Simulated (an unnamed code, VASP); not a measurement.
## TlNi2S: VASP beside the unnamed code

File POSCAR:

```
TlNi2S
1.0
    2.8788719600      4.9863488100      0.0000000000
   -2.8788719600      4.9863488100      0.0000000000
   -2.8788719600      1.6621122900      4.9474298900
Ni Tl S
4 2 2
Direct
    0.5000000000      0.5000000000      0.0000000000
    0.0000000000      0.5000000000      0.0000000000
    0.5000000000      0.0000000000      0.0000000000
    0.5000000000      0.0000000000      0.5000000000
    0.1230000000      0.7540000000      0.3690000000
    0.8770000000      0.2460000000      0.6310000000
    0.3810000000      0.2380000000      0.1430000000
    0.6190000000      0.7620000000      0.8570000000
```

The input INCAR.step1:

```
  PREC = Accurate
  ENCUT = 520
  ISMEAR = -5
  SIGMA = 0.1
  LREAL = False
  LASPH = True
  NELM = 100
  NBANDS = 49
  GGA = PE
  ALGO = Normal
  EDIFF = 1E-4
  LWAVE = True
  LCHARG = False
```

INCAR.step2

```
  PREC = Accurate
  ENCUT = 520
  EDIFF = 1E-6
  ISMEAR = -5
  SIGMA = 0.1
  LREAL = False
  LASPH = True
  NELM = 100
  ALGO = Normal
  ISIF = 2
  LWAVE = False
  LCHARG = False
  METAGGA = R2SCAN
  LMIXTAU = True
  NBANDS = 49
  ISTART = 1
```

KPOINTS

```
regular mesh
0
Gamma
  5 5 5
```

Input for the unnamed code:

```yaml
crystal:
  lattice:
    - [2.87887196, 4.98634881, 0.0]
    - [-2.87887196, 4.98634881, 0.0]
    - [-2.87887196, 1.66211229, 4.94742989]
  atoms:
    - { symbol: Ni, position: [0.5, 0.5, 0.0] }
    - { symbol: Ni, position: [0.0, 0.5, 0.0] }
    - { symbol: Ni, position: [0.5, 0.0, 0.0] }
    - { symbol: Ni, position: [0.5, 0.0, 0.5] }
    - { symbol: Tl, position: [0.123, 0.754, 0.369] }
    - { symbol: Tl, position: [0.877, 0.246, 0.631] }
    - { symbol: S, position: [0.381, 0.238, 0.143] }
    - { symbol: S, position: [0.619, 0.762, 0.857] }
kpoints:
  mp_grid: { grid: [5, 5, 5], shift: [0, 0, 0] }
magnetization:
  spin_polarized: false
scf:
  occupations: { method: tetrahedron }
  lower_state_search: "off"
  max_iter: 200
hamiltonian:
  pseudopotentials: { kind: paw }
  xc: r2scan
basis:
  ecutwfc: 500
  fft_grid_basis: typed
output:
  forces: true
  stress: true
  eigenvalues: true
  bader: true
  populations: true
  elf: true
  write_potential: true
  volumetric_format: npy
  dos:
    e_range: [-12, 8]
    de: 0.05
    projected: { site_lists: { Ni: [Ni], S: [S], Tl: [Tl] } }
checkpoint:
  read: saved_state
```

Alike in both runs: task single point; functional r2SCAN; k mesh 5 × 5 × 5; occupations tetrahedron; no spin polarisation.

|  | VASP | unnamed code |
| --- | --- | --- |
| version | VASP 6.6.1 | unnamed code |
| potentials or method | VASP PAW PBE potentials, release 64 (Ni, Tl_d, S) | PAW plane waves |
| plane-wave cutoff (eV) | 520 | 500 |
| valence electrons in the cell | 78 | 110 |

The unnamed code gave:

```
rms of the force components (eV/Å) : 0.090
```

Q: Which values does VASP return?

A: rms of the force components (eV/Å): 0.097.

VASP's potentials were made for PBE, not for r2SCAN. Atom by atom the forces differ by 0.007 eV/Å (rms over components). VASP's potentials hold 78 valence electrons a cell and the unnamed code's 110, so a difference there can come from the potentials and not from the codes. The unnamed code's warnings: band table not solved further, product built on unsolved table, structure snapped to symmetry, tetrahedron derivatives may miss energy slope.

Spin-orbit coupling is off throughout.
